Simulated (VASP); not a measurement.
Input of a VASP 6.6.1 run:

File INCAR:

```
PREC = Accurate ; ENCUT = 520
EDIFF = 1E-8 ; ISMEAR = -1
SIGMA = 0.08 ; LREAL = F
LASPH = T ; NELM = 100
ALGO = Normal ; ISIF = 2
LWAVE = F ; LCHARG = F
GGA = PE ; LEFG = T
NBANDS = 10
```

Contents of KPOINTS:

```
regular mesh
0
Gamma
  14 14 14
```

File POSCAR:

```
I
1.0
    0.0000000000      2.6263417688      2.6263417688
    2.6263417688      0.0000000000      2.6263417688
    2.6263417688      2.6263417688      0.0000000000
I
1
Direct
    0.0000000000      0.0000000000      0.0000000000
```

Potentials or basis: VASP PAW PBE potentials, release 64 (I).

Run with:

```bash
$ cat potpaw_PBE.64/I/POTCAR > POTCAR
$ mpirun -np 1 vasp_std > vasp.out
```

**Question.** Predict the pressure.

**Answer.** -0.6 GPa.

Caveat: without QUAD_EFG the Cq values of the log hold for a quadrupole moment of 1 mb, not for the nuclei; an odd number of electrons without spin polarisation forces a metal; a magnetic or distorted state may lie lower.

Timing: the VASP run behind this took 24 s of wall time on one MPI rank of Intel Xeon Platinum 8375C (Ice Lake). The host was shared with other jobs, which can slow a run.
